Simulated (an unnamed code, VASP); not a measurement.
# NaHfO: VASP beside the unnamed code

```xyz
6
Lattice="-3.1670 0.0022 0.0029 0.0038 0.0189 -6.4956 -0.0010 -5.4379 -0.0036" Properties=species:S:1:pos:R:3 pbc="T T T"
Na   -0.5365   -4.0643   -4.6588
Na   -2.1093   -1.3482   -3.3169
Hf   -2.1070   -4.0731   -1.1593
Hf   -0.5253   -1.3577   -0.2633
O    -0.5259   -5.3820   -1.7999
O    -0.5258   -2.7653   -1.7996
```

Change from the starting cell: cell x2, atoms moved at random (sigma 0.15 Å) and cell strained at random (1.5 %), then relaxed without symmetry.

Alike in both runs: functional PBE; k mesh 8 × 4 × 4; occupations gaussian, width 0.2 eV; no spin polarisation.

The unnamed code relaxed the structure, and its values are those at the end. VASP's run is a single point on that final structure, the one shown.

|  | VASP | unnamed code |
| --- | --- | --- |
| version | VASP 6.6.1 | unnamed code |
| potentials or method | VASP PAW PBE potentials, release 64 (Na_pv, Hf_pv, O) | scalar-relativistic, plane waves, PAW |
| plane-wave cutoff (eV) | 520 | 420 |
| valence electrons in the cell | 46 | 82 |

```tsv
	VASP	unnamed code	unnamed code less VASP
gap on the k mesh at the Fermi level (eV)	none	none	-
pressure (GPa)	-0.8	0.0	+0.81
rms of the force components (eV/Å)	0.076	0.008	-0.0674
```

A gap of «none» marks a metal or a gap that the smearing closes. VASP's potentials hold 46 valence electrons a cell and the unnamed code's 82, so a difference there can come from the potentials and not from the codes.

Neither program's run includes spin-orbit coupling.

How long it took:

- unnamed code: 6.9 min of wall time on 1 thread of an Intel Xeon Gold 6455B (Sapphire Rapids), started by `dft run input.yaml --threads 1 --pin off --max-ram 2560MiB --backend cpu --events-out ev --progress --plain --runs-dir out`.

Each run was timed once on a host shared with other jobs, which can slow it. The unnamed code's time covers its whole relaxation, of 20 steps. The unnamed code was a development build.
